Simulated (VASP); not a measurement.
Wanted: the native input for a VASP 6.6.1 run.

* Task: single point
* Functional: PBE
* Potentials or basis: VASP PAW PBE potentials, release 64 (Fe, O)
* Cutoff: 600 eV
* k mesh: 9 × 9 × 9
* Occupations: methfessel-paxton, width 0.05 eV
* Spin: collinear spin, ferromagnetic start
* Starting moments: [1.45, -0.02] μB
* Fixed moment: 1.4 μB
* Dipole correction: no
* Further INCAR settings: ALGO = Normal; EDIFF = 1e-06; NBANDS = 18

The structure of FeO lies in POSCAR:

```
FeO
1.0
    0.0000000000      2.1554000000      2.1554000000
    2.1554000000      0.0000000000      2.1554000000
    2.1554000000      2.1554000000      0.0000000000
Fe O
1 1
Direct
    0.0000000000      0.0000000000      0.0000000000
    0.5000000000      0.5000000000      0.5000000000
```

The input as run:

INCAR

```
SYSTEM = FeO
PREC = Accurate
ENCUT = 600
EDIFF = 1E-6
ISMEAR = 1
SIGMA = 0.05
LREAL = .FALSE.
LASPH = .TRUE.
NELM = 200
ALGO = Normal
ISIF = 2
LWAVE = .FALSE.
LCHARG = .TRUE.
ISPIN = 2
MAGMOM = 1.45 -0.02
LORBIT = 11
NUPDOWN = 1.4
LMAXMIX = 4
GGA = PE
LELF = .TRUE.
LVHAR = .TRUE.
NBANDS = 18
GGA_COMPAT = .FALSE.
```

KPOINTS

```
Automatic mesh
0
G
  9 9 9
  0 0 0
```

Potentials or basis: VASP PAW PBE potentials, release 64 (Fe, O).

The run is started by

```console
$ cat potpaw_PBE.64/Fe/POTCAR potpaw_PBE.64/O/POTCAR > POTCAR
$ mpirun -np 1 vasp_std > vasp.out
```

It gave:

| Item | Value |
| --- | --- |
| Pressure | -22.6 GPa |
| Net moment | 1.40 μB per cell |
| Site moments | Fe +1.42; O -0.03 μB |
| Valence electrons inside the program's atomic spheres | Fe 6.85; O 4.92 |

Caveat: the cell stands under tension; the total moment is fixed, so each spin has its own Fermi level and the state may be an excited one; a cell with one magnetic atom can't hold antiferromagnetic order, which such compounds often take.

Wall time 19 s on 1 thread of Intel Xeon 8481C, with other jobs on the host, peak memory 0.16 GiB.
